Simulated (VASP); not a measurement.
# CeO2 (Fm-3m) in VASP: single point with PBE

Aim: the single point of CeO2 with PBE.

Program: VASP 6.6.1. These are calculated values, not measurements. Logs are shortened: lines on timing, memory, paths and dates and some standing lists are left out, and cuts for length are marked.

**1. The cell of the first run**

It takes space group Fm-3m (No. 225, cubic). The conventional cell has a = 5.410 Å, b = 5.410 Å, c = 5.410 Å, α = 90.00°, β = 90.00°, γ = 90.00°. Within 3.1 Å of Ce (site symmetry m-3m) lie 8 O at 2.34 Å. O (site symmetry -43m) has 4 Ce at 2.34 Å and 6 O at 2.70 Å within 3.1 Å.

**2. Single point, PBE**

Contents of INCAR:

```
PREC = Accurate ; ENCUT = 600
EDIFF = 1E-6 ; ISMEAR = 0
SIGMA = 0.05 ; LREAL = False
LASPH = True ; NELM = 200
ALGO = Normal ; ISIF = 2
LWAVE = False ; LCHARG = False
GGA = PE ; NBANDS = 19
GGA_COMPAT = False ; LMAXMIX = 6
```

Contents of KPOINTS:

```
Automatic mesh
0
Gamma
  12 12 12
```

Contents of POSCAR:

```
CeO2
1.0
    0.0000000000      2.7048609279      2.7048609279
    2.7048609279      0.0000000000      2.7048609279
    2.7048609279      2.7048609279      0.0000000000
Ce O
1 2
Direct
    0.0000000000      0.0000000000      0.0000000000
    0.2500000000      0.2500000000      0.2500000000
    0.7500000000      0.7500000000      0.7500000000
```

Potentials or basis: VASP PAW PBE potentials, release 64 (Ce, O).

On the command line:

```
cat potpaw_PBE.64/Ce/POTCAR potpaw_PBE.64/O/POTCAR > POTCAR
mpirun -np 1 vasp_std > vasp.out
```

OUTCAR:

```text
PREC = Accurate
   ENCUT = 600
   EDIFF = 1E-6
   ISMEAR = 0
   LREAL = False
   LASPH = True
   NELM = 200
   ISIF = 2
   GGA = PE

 ion  position               nearest neighbor table
   1  0.000  0.000  0.000-   3 2.34   3 2.34   3 2.34   2 2.34   3 2.34   2 2.34   2 2.34   2 2.34

   2  0.250  0.250  0.250-   1 2.34   1 2.34   1 2.34   1 2.34
   3  0.750  0.750  0.750-   1 2.34   1 2.34   1 2.34   1 2.34

  LATTYP: Found a face centered cubic cell.
 ALAT       =     5.4097218558

  Lattice vectors:

 A1 = (   0.0000000000,   2.7048609279,   2.7048609279)
 A2 = (   2.7048609279,   0.0000000000,   2.7048609279)
 A3 = (   2.7048609279,   2.7048609279,   0.0000000000)

Analysis of symmetry for initial positions (statically):
=====================================================================
 Subroutine PRICEL returns:
 Original cell was already a primitive cell.

 Routine SETGRP: Setting up the symmetry group for a
 face centered cubic supercell.

 Subroutine GETGRP returns: Found 48 space group operations
 (whereof 48 operations were pure point group operations)
 out of a pool of 48 trial point group operations.

The static configuration has the point symmetry O_h .

Analysis of symmetry for dynamics (positions and initial velocities):
=====================================================================
 Subroutine PRICEL returns:
 Original cell was already a primitive cell.

 Routine SETGRP: Setting up the symmetry group for a
 face centered cubic supercell.

 Subroutine GETGRP returns: Found 48 space group operations
 (whereof 48 operations were pure point group operations)
 out of a pool of 48 trial point group operations.

The dynamic configuration has the point symmetry O_h .

 Subroutine INISYM returns: Found 48 space group operations
 (whereof 48 operations are pure point group operations),
 and found     1 'primitive' translations

----------------------------------------------------------------------------------------

                                     Primitive cell

  volume of cell :      39.5790

  direct lattice vectors                    reciprocal lattice vectors
     0.000000000  2.704860928  2.704860928    -0.184852387  0.184852387  0.184852387
     2.704860928  0.000000000  2.704860928     0.184852387 -0.184852387  0.184852387
     2.704860928  2.704860928  0.000000000     0.184852387  0.184852387 -0.184852387

  length of vectors
     3.825251009  3.825251009  3.825251009     0.320173727  0.320173727  0.320173727

  position of ions in fractional coordinates (direct lattice)
     0.000000000  0.000000000  0.000000000
     0.250000000  0.250000000  0.250000000
     0.750000000  0.750000000  0.750000000

  ion indices of the primitive-cell ions
   primitive index   ion index
                 1           1
                 2           2
                 3           3

----------------------------------------------------------------------------------------

 KPOINTS: Automatic mesh

Automatic generation of k-mesh.
 Grid dimensions read from file:
 generate k-points for:   12   12   12

 Generating k-lattice:

  Cartesian coordinates                     Fractional coordinates (reciprocal lattice)
    -0.015404366  0.015404366  0.015404366     0.083333333  0.000000000  0.000000000
     0.015404366 -0.015404366  0.015404366     0.000000000  0.083333333  0.000000000
     0.015404366  0.015404366 -0.015404366     0.000000000  0.000000000  0.083333333

  Length of vectors
     0.026681144  0.026681144  0.026681144

  Shift w.r.t. Gamma in fractional coordinates (k-lattice)
     0.000000000  0.000000000  0.000000000

 Subroutine IBZKPT returns following result:
 ===========================================

 Found     72 irreducible k-points:

 Following reciprocal coordinates:
            Coordinates               Weight
  0.000000  0.000000  0.000000      1.000000
  0.083333  0.000000  0.000000      8.000000
  0.166667  0.000000  0.000000      8.000000
  0.250000  0.000000  0.000000      8.000000
  0.333333  0.000000  0.000000      8.000000
  0.416667  0.000000  0.000000      8.000000
[... 16 lines left out ...]
  0.500000  0.166667  0.000000     24.000000
 -0.416667  0.166667  0.000000     24.000000
 [... further k-points ...]
   k-points           NKPTS =     72   k-points in BZ     NKDIM =     72   number of bands    NBANDS=     19
   number of dos      NEDOS =    301   number of ions     NIONS =      3
   total plane-waves  NPLWV =  32768
   dimension x,y,z NGX =    32 NGY =   32 NGZ =   32
   dimension x,y,z NGXF=    64 NGYF=   64 NGZF=   64
   ions per type =               1   2
   NGX,Y,Z   is equivalent  to a cutoff of  13.91, 13.91, 13.91 a.u.
   NGXF,Y,Z  is equivalent  to a cutoff of  27.81, 27.81, 27.81 a.u.
 SYSTEM =  unknown system
   PREC   = accura    normal or accurate (medium, high low for compatibility)
   ISTART =      0    job   : 0-new  1-cont  2-samecut
   ICHARG =      2    charge: 1-file 2-atom 10-const
   ISPIN  =      1    spin polarized calculation?
   LNONCOLLINEAR =      F non collinear calculations
   LSORBIT =      F    spin-orbit coupling
   LASPH  =      T    aspherical Exc in radial PAW
   ENCUT  =  600.0 eV  44.10 Ry    6.64 a.u.   7.64  7.64  7.64*2*pi/ulx,y,z
   NELM   =    200;   NELMIN=  2; NELMDL= -5     # of ELM steps
   EDIFF  = 0.1E-05   stopping-criterion for ELM
   LREAL  =      F    real-space projection
   EDIFFG = 0.1E-04   stopping-criterion for IOM
   NSW    =      0    number of steps for IOM
   IBRION =     -1    ionic relax: 0-MD 1-quasi-New 2-CG
   NFREE  =      0    steps in history (QN), initial steepest desc. (CG)
   ISIF   =      2    stress and relaxation
   ISYM   =      2    0-nonsym 1-usesym 2-fastsym
   POTIM  = 0.5000    time-step for ionic-motion
   TEBEG  =    0.0;   TEEND  =   0.0 temperature during run
   PSTRESS=    0.0 pullay stress
   NELECT =      24.0000    total number of electrons
   NUPDOWN=      -1.0000    fix difference up-down
   EMIN   =  10.00;   EMAX   =-10.00  energy-range for DOS
   EFERMI =   0.00;   METHOD = LEGACY
   ISMEAR =     0;   SIGMA  =   0.05  broadening in eV -4-tet -1-fermi 0-gaus
   EFERMI_NEDOS =   21; number of points for ismear=-14 and -15
   IALGO  =     38    algorithm
   IMIX   =      4    mixing-type and parameters
     AMIX     =   0.40;   BMIX     =  1.00
     AMIX_MAG =   1.60;   BMIX_MAG =  1.00
  volume/ion in A,a.u.               =      13.19        89.03
  Fermi-wavevector in a.u.,A,eV,Ry     =   1.385661  2.618519 26.123951  1.920056
  Thomas-Fermi vector in A             =   2.510050
   LORBIT       =      0    0 simple, 1 ext, 2 COOP (PROOUT), +10 PAW based schemes
   GGA     = PE    functional components
   LHFCALC =     F    Hartree Fock is set to
   AEXX    =    0.0000 exact exchange contribution
   IVDW    =     0    specifies the selected vdW correction
   LEPSILON=     F    determine dielectric tensor
   LRPA    =     F    only Hartree local field effects (RPA)
 non-spin polarized calculation
 Gauss-broadening in eV      SIGMA  =   0.05
  energy-cutoff  :      600.00
  volume of cell :       39.58
 maximum number of plane-waves:      1363
   NGX = 15   NGY = 15   NGZ = 15

 number of electron      23.9999997 magnetization

 Free energy of the ion-electron system (eV)
  ---------------------------------------------------
  ext. energy  EPLUGINS =         0.00000000
  ---------------------------------------------------
  free energy    TOTEN  =       -26.21278244 eV

  energy without entropy =      -26.21278244  energy(sigma->0) =      -26.21278244

 E-fermi :   5.6644     XC(G=0): -11.3295

 val. band max:        5.3537020251   @ k =  -0.2500   0.2500   0.0000
 cond. band min:       7.3063598408   @ k =   0.5000   0.0000   0.0000
 fundamental gap:      1.9526578158
 Fermi energy:         5.6643535906

 k-point     1 :       0.0000    0.0000    0.0000
  band No.  band energies     occupation
      1     -27.0671      2.00000
      2     -10.9844      2.00000
      3     -10.0382      2.00000
      4      -9.2109      2.00000
      5      -9.2109      2.00000
      6      -9.2109      2.00000
[... 11 lines left out ...]
     18       8.2967      0.00000
     19       8.2967      0.00000

 k-point     2 :       0.0833    0.0000    0.0000
  band No.  band energies     occupation
      1     -27.0533      2.00000
      2     -11.2545      2.00000
      3     -10.0912      2.00000
      4      -9.2281      2.00000
      5      -9.2281      2.00000
      6      -8.9358      2.00000
[... 11 lines left out ...]
     18       8.2505      0.00000
     19       8.2505      0.00000

 k-point     3 :       0.1667    0.0000    0.0000
  band No.  band energies     occupation
      1     -27.0152      2.00000
      2     -11.7807      2.00000
      3     -10.2548      2.00000
      4      -9.2747      2.00000
      5      -9.2747      2.00000
      6      -8.3663      2.00000
[... 11 lines left out ...]
     18       8.1606      0.00000
     19       8.1606      0.00000

 k-point     4 :       0.2500    0.0000    0.0000
  band No.  band energies     occupation
      1     -26.9623      2.00000
      2     -12.3083      2.00000
      3     -10.4689      2.00000
      4      -9.3368      2.00000
      5      -9.3368      2.00000
      6      -7.7639      2.00000
[... 11 lines left out ...]
     18       8.1035      0.00000
     19       8.1035      0.00000

 k-point     5 :       0.3333    0.0000    0.0000
  band No.  band energies     occupation
      1     -26.9084      2.00000
      2     -12.7390      2.00000
      3     -10.6659      2.00000
      4      -9.3972      2.00000
      5      -9.3972      2.00000
      6      -7.2495      2.00000
[... 11 lines left out ...]
     18       8.1018      0.00000
     19       8.1018      0.00000
[... 334 lines left out ...]
      2     -12.6312      2.00000
      3     -10.9353      2.00000
      4      -9.5111      2.00000
      5      -9.0214      2.00000
      6      -7.3788      2.00000
[... 11 lines left out ...]
     18       8.0631      0.00000
     19       8.0829      0.00000

 k-point    22 :       0.4167    0.1667    0.0000
  band No.  band energies     occupation
      1     -26.8642      2.00000
      2     -12.8653      2.00000
      3     -11.3215      2.00000
      4      -9.5487      2.00000
      5      -8.7944      2.00000
      6      -7.1337      2.00000
[... 11 lines left out ...]
     18       8.0510      0.00000
     19       8.1852      0.00000

 k-point    23 :       0.5000    0.1667    0.0000
  band No.  band energies     occupation
      1     -26.8359      2.00000
      2     -12.9784      2.00000
      3     -11.5898      2.00000
      4      -9.5515      2.00000
      5      -8.6386      2.00000
      6      -7.0147      2.00000
[... 11 lines left out ...]
     18       8.0329      0.00000
     19       8.2708      0.00000

 k-point    24 :      -0.4167    0.1667    0.0000
  band No.  band energies     occupation
      1     -26.8322      2.00000
      2     -12.9610      2.00000
      3     -11.7009      2.00000
      4      -9.5190      2.00000
      5      -8.5501      2.00000
      6      -7.0571      2.00000
[... 11 lines left out ...]
     18       7.9927      0.00000
     19       8.2834      0.00000

 [... further k-points ...]
[... 5 lines left out ...]
  --------------------------------------------------------------------------------------
  -------------------------------------------------------------------------------------
  Total        1.3616555      1.3616555      1.3616555     -0.0000000     -0.0000000      0.0000000
  in kB       55.1204837     55.1204837     55.1204837     -0.0000000     -0.0000000      0.0000000
  external PRESSURE =      55.1204837 kB  Pullay stress =       0.0000000 kB

 VOLUME and BASIS-vectors are now :
 -----------------------------------------------------------------------------
  energy-cutoff  :      600.00
  volume of cell :       39.58
      direct lattice vectors                 reciprocal lattice vectors
     0.000000000  2.704860928  2.704860928    -0.184852387  0.184852387  0.184852387
     2.704860928  0.000000000  2.704860928     0.184852387 -0.184852387  0.184852387
     2.704860928  2.704860928  0.000000000     0.184852387  0.184852387 -0.184852387

 POSITION                                       TOTAL-FORCE (eV/Angst)
 -----------------------------------------------------------------------------------
      0.00000      0.00000      0.00000         0.000000      0.000000      0.000000
      1.35243      1.35243      1.35243         0.000000      0.000000      0.000000
      4.05729      4.05729      4.05729        -0.000000     -0.000000     -0.000000
 -----------------------------------------------------------------------------------
    total drift:                                0.000000     -0.000000      0.000000

  FREE ENERGIE OF THE ION-ELECTRON SYSTEM (eV)
  ---------------------------------------------------
  free  energy   TOTEN  =       -26.2127824396 eV

  energy  without entropy=      -26.2127824396  energy(sigma->0) =      -26.21278244
```

Wall time 1.7 min (1 thread of Intel Xeon 8481C, shared host); peak memory 0.23 GiB.

What came out:

- Free energy: -26.2128 eV
- Pressure: 5.5 GPa
- Band gap on the k mesh: 1.95 eV (least direct gap 2.06 eV)

Caveat: the cell stands under pressure; spin-orbit coupling is left out, which moves the levels of the heavy elements.
